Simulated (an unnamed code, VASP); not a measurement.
# One calculation of ZrS2, two programs

File INCAR:

```
  PREC = Accurate
  ENCUT = 400
  EDIFF = 1E-6
  ISMEAR = 0
  SIGMA = 0.02
  LREAL = F
  LASPH = T
  NELM = 120
  ALGO = Normal
  ISIF = 2
  LWAVE = F
  LCHARG = F
  LDIPOL = T
  IDIPOL = 3
  DIPOL = 0.5 0.5 0.500
  GGA = PE
  IVDW = 12
  NBANDS = 19
  GGA_COMPAT = F
  NELMDL = -8
```

The input KPOINTS:

```
regular mesh
0
Gamma
  9 9 1
```

File POSCAR:

```
ZrS2
1.0
    3.7100000000      0.0000000000      0.0000000000
   -1.8550000000      3.2129542480      0.0000000000
    0.0000000000      0.0000000000     32.0000000000
Zr S
1 2
Direct
    0.0000000000      0.0000000000      0.5000000000
    0.3333333333      0.6666666667      0.5426250000
    0.6666666667      0.3333333333      0.4573750000
```

Input for the unnamed code:

```yaml
crystal:
  lattice:
    - [3.71, 0.0, 0.0]
    - [-1.855, 3.212954248, 0.0]
    - [0.0, 0.0, 32.0]
  atoms:
    - { symbol: Zr, position: [0.0, 0.0, 0.5] }
    - { symbol: S, position: [0.3333333333, 0.6666666667, 0.542625] }
    - { symbol: S, position: [0.6666666667, 0.3333333333, 0.457375] }
  periodic: [true, true, false]
basis:
  ecutwfc: 420
kpoints:
  mp_grid: { grid: [9, 9, 1] }
hamiltonian:
  xc: pbe
  pseudopotentials: { kind: paw, paw: { folder: soft_1 } }
  dispersion: d3bj
scf:
  occupations: { method: gaussian, width: 0.02 }
output:
  forces: true
  stress: true
  eigenvalues: true
```

Alike in both runs: task single point; functional PBE; dispersion D3(BJ); k mesh 9 × 9 × 1; occupations gaussian, width 0.02 eV; no spin polarisation.

```csv
,VASP,unnamed code
version,VASP 6.6.1,unnamed code
potentials or method,"VASP PAW PBE potentials, release 64 (Zr_sv, S), cutoff 400 eV","scalar-relativistic, plane waves, PAW"
valence electrons in the cell,24,24
```

VASP gave:

* gap on the k mesh at the Fermi level (eV): 1.51
* least direct gap on the mesh (eV): 1.72
* rms of the force components (eV/Å): 0.347

Q: What did the unnamed code give for the same quantities?

A: gap on the k mesh at the Fermi level (eV): 1.51; least direct gap on the mesh (eV): 1.71; rms of the force components (eV/Å): 0.343.

Atom by atom the forces differ by 0.004 eV/Å (rms over components).

Cost of the runs:

|  | unnamed code | VASP |
| --- | --- | --- |
| wall time | 5.8 s | not given |
| run on | 1 thread | 1 core |
| processor | Intel Xeon Platinum 8259CL (Skylake/Cascade Lake) | Intel Xeon Platinum 8488C (Sapphire Rapids) |
| launch command | `dft run input.yaml --threads 1 --pin off --max-ram 3072MiB --backend cpu --events-out ev --progress --plain --runs-dir out` | `mpirun -np 1 vasp_std > vasp.out` |

Each run was timed once on a host shared with other jobs, which can slow it. A run may also have computed things that aren't shown. The unnamed code was a development build.
